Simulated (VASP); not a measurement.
# Si (Fd-3m) in VASP: single point with PBE

Aim: the single point of Si with PBE.

All numbers are computed with VASP 6.6.1; they aren't measurements. Logs are shortened: lines on timing, memory, paths and dates and some standing lists are left out, and cuts for length are marked.

## (1) The cell of the first run

The structure is cubic, space group Fd-3m (No. 227). Conventional cell: a = 5.433 Å, b = 5.433 Å, c = 5.433 Å, α = 90.00°, β = 90.00°, γ = 90.00°. Within 3.1 Å of Si (site symmetry -43m) lie 4 Si at 2.35 Å.

## (2) Single point, PBE

Input file INCAR:

```
ALGO = Normal ; EDIFF = 1E-6
ENCUT = 500 ; GGA = PE
GGA_COMPAT = F ; ISIF = 2
ISMEAR = -1 ; LASPH = T
LCHARG = F ; LREAL = F
LWAVE = F ; NBANDS = 11
NELM = 120 ; PREC = Accurate
SIGMA = 0.05
```

Input file KPOINTS:

```
k-points
0
Gamma
  8 8 8
```

Input file POSCAR:

```
Si
1.0
    0.0000000000      2.7163950000      2.7163950000
    2.7163950000      0.0000000000      2.7163950000
    2.7163950000      2.7163950000      0.0000000000
Si
2
Direct
    0.0000000000      0.0000000000      0.0000000000
    0.2500000000      0.2500000000      0.2500000000
```

Potentials or basis: VASP PAW PBE potentials, release 64 (Si).

Command:

```console
> cat potpaw_PBE.64/Si/POTCAR > POTCAR
> mpirun -np 1 vasp_std > vasp.out
```

OUTCAR:

```text
EDIFF = 1E-6
   ENCUT = 500
   GGA = PE
   ISIF = 2
   ISMEAR = -1
   LASPH = T
   LREAL = F
   NELM = 120
   PREC = Accurate

 ion  position               nearest neighbor table
   1  0.000  0.000  0.000-   2 2.35   2 2.35   2 2.35   2 2.35
   2  0.250  0.250  0.250-   1 2.35   1 2.35   1 2.35   1 2.35

  LATTYP: Found a face centered cubic cell.
 ALAT       =     5.4327900000

  Lattice vectors:

 A1 = (   0.0000000000,   2.7163950000,   2.7163950000)
 A2 = (   2.7163950000,   0.0000000000,   2.7163950000)
 A3 = (   2.7163950000,   2.7163950000,   0.0000000000)

Analysis of symmetry for initial positions (statically):
=====================================================================
 Subroutine PRICEL returns:
 Original cell was already a primitive cell.

 Routine SETGRP: Setting up the symmetry group for a
 face centered cubic supercell.

 Subroutine GETGRP returns: Found 48 space group operations
 (whereof 24 operations were pure point group operations)
 out of a pool of 48 trial point group operations.

The static configuration has the point symmetry T_d .
 The point group associated with its full space group is O_h .

Analysis of symmetry for dynamics (positions and initial velocities):
=====================================================================
 Subroutine PRICEL returns:
 Original cell was already a primitive cell.

 Routine SETGRP: Setting up the symmetry group for a
 face centered cubic supercell.

 Subroutine GETGRP returns: Found 48 space group operations
 (whereof 24 operations were pure point group operations)
 out of a pool of 48 trial point group operations.

The dynamic configuration has the point symmetry T_d .
 The point group associated with its full space group is O_h .

 Subroutine INISYM returns: Found 48 space group operations
 (whereof 24 operations are pure point group operations),
 and found     1 'primitive' translations

----------------------------------------------------------------------------------------

                                     Primitive cell

  volume of cell :      40.0875

  direct lattice vectors                    reciprocal lattice vectors
     0.000000000  2.716395000  2.716395000    -0.184067487  0.184067487  0.184067487
     2.716395000  0.000000000  2.716395000     0.184067487 -0.184067487  0.184067487
     2.716395000  2.716395000  0.000000000     0.184067487  0.184067487 -0.184067487

  length of vectors
     3.841562650  3.841562650  3.841562650     0.318814239  0.318814239  0.318814239

[... 88 lines left out ...]
   POTIM  = 0.5000    time-step for ionic-motion
   TEBEG  =    0.0;   TEEND  =   0.0 temperature during run
   PSTRESS=    0.0 pullay stress
   NELECT =       8.0000    total number of electrons
   NUPDOWN=      -1.0000    fix difference up-down
   EMIN   =  10.00;   EMAX   =-10.00  energy-range for DOS
   EFERMI =   0.00;   METHOD = LEGACY
   ISMEAR =    -1;   SIGMA  =   0.05  broadening in eV -4-tet -1-fermi 0-gaus
   EFERMI_NEDOS =   21; number of points for ismear=-14 and -15
   IALGO  =     38    algorithm
   IMIX   =      4    mixing-type and parameters
     AMIX     =   0.40;   BMIX     =  1.00
     AMIX_MAG =   1.60;   BMIX_MAG =  1.00
  volume/ion in A,a.u.               =      20.04       135.26
  Fermi-wavevector in a.u.,A,eV,Ry     =   0.956684  1.807871 12.452658  0.915245
  Thomas-Fermi vector in A             =   2.085634
   LORBIT       =      0    0 simple, 1 ext, 2 COOP (PROOUT), +10 PAW based schemes
   GGA     = PE    functional components
   LHFCALC =     F    Hartree Fock is set to
   AEXX    =    0.0000 exact exchange contribution
   IVDW    =     0    specifies the selected vdW correction
   LEPSILON=     F    determine dielectric tensor
   LRPA    =     F    only Hartree local field effects (RPA)
 non-spin polarized calculation
  energy-cutoff  :      500.00
  volume of cell :       40.09
 maximum number of plane-waves:      1036
   NGX = 13   NGY = 13   NGZ = 13

 number of electron       8.0000001 magnetization

 Free energy of the ion-electron system (eV)
  ---------------------------------------------------
  ext. energy  EPLUGINS =         0.00000000
  ---------------------------------------------------
  free energy    TOTEN  =       -10.84152008 eV

  energy without entropy =      -10.84149223  energy(sigma->0) =      -10.84150615

 E-fermi :   6.1039     XC(G=0):  -9.4039

 val. band max:        5.8154955642   @ k =   0.0000   0.0000   0.0000
 cond. band min:       6.4333493077   @ k =   0.3750   0.3750   0.0000
 fundamental gap:      0.6178537435
 Fermi energy:         6.1039150923

 k-point     1 :       0.0000    0.0000    0.0000
  band No.  band energies     occupation
      1      -6.1342      2.00000
      2       5.8155      1.99377
      3       5.8155      1.99377
      4       5.8155      1.99377
      5       8.3803      0.00000
      6       8.3803      0.00000
      7       8.3803      0.00000
      8       9.1761      0.00000
      9      13.5344      0.00000
     10      13.5344      0.00000
     11      13.7703      0.00000
[... 309 lines left out ...]
 k-point    24 :      -0.3750    0.2500    0.1250
  band No.  band energies     occupation
      1      -3.2675      2.00000
      2      -0.9631      2.00000
      3       2.3720      2.00000
      4       3.6615      2.00000
      5       8.8820      0.00000
      6       8.9482      0.00000
      7      11.7238      0.00000
      8      12.9295      0.00000
      9      13.2086      0.00000
     10      16.3937      0.00000
     11      17.5083      0.00000

 [... further k-points ...]

------------------------ aborting loop because EDIFF is reached ----------------------------------------

  FORCE on cell =-STRESS in cart. coord.  units (eV):
  Direction    XX          YY          ZZ          XY          YZ          ZX
  --------------------------------------------------------------------------------------
  -------------------------------------------------------------------------------------
  Total        0.4603989      0.4603989      0.4603989     -0.0000000      0.0000000     -0.0000000
  in kB       18.4007732     18.4007732     18.4007732     -0.0000000      0.0000000     -0.0000000
  external PRESSURE =      18.4007732 kB  Pullay stress =       0.0000000 kB

 VOLUME and BASIS-vectors are now :
 -----------------------------------------------------------------------------
  energy-cutoff  :      500.00
  volume of cell :       40.09
      direct lattice vectors                 reciprocal lattice vectors
     0.000000000  2.716395000  2.716395000    -0.184067487  0.184067487  0.184067487
     2.716395000  0.000000000  2.716395000     0.184067487 -0.184067487  0.184067487
     2.716395000  2.716395000  0.000000000     0.184067487  0.184067487 -0.184067487

 POSITION                                       TOTAL-FORCE (eV/Angst)
 -----------------------------------------------------------------------------------
      0.00000      0.00000      0.00000         0.000000      0.000000     -0.000000
      1.35820      1.35820      1.35820        -0.000000      0.000000      0.000000
 -----------------------------------------------------------------------------------
    total drift:                                0.000000      0.000000     -0.000000

  FREE ENERGIE OF THE ION-ELECTRON SYSTEM (eV)
  ---------------------------------------------------
  free  energy   TOTEN  =       -10.8415200795 eV

  energy  without entropy=      -10.8414922270  energy(sigma->0) =      -10.84150615
```

It took 7.7 s on 1 thread of Intel Xeon 8481C, shared host; peak memory 0.15 GiB.

Results:

| Property | Result |
| --- | --- |
| Free energy | -10.8415 eV |
| Pressure | 1.8 GPa |
| Band gap on the k mesh | 0.62 eV (least direct gap 2.56 eV) |
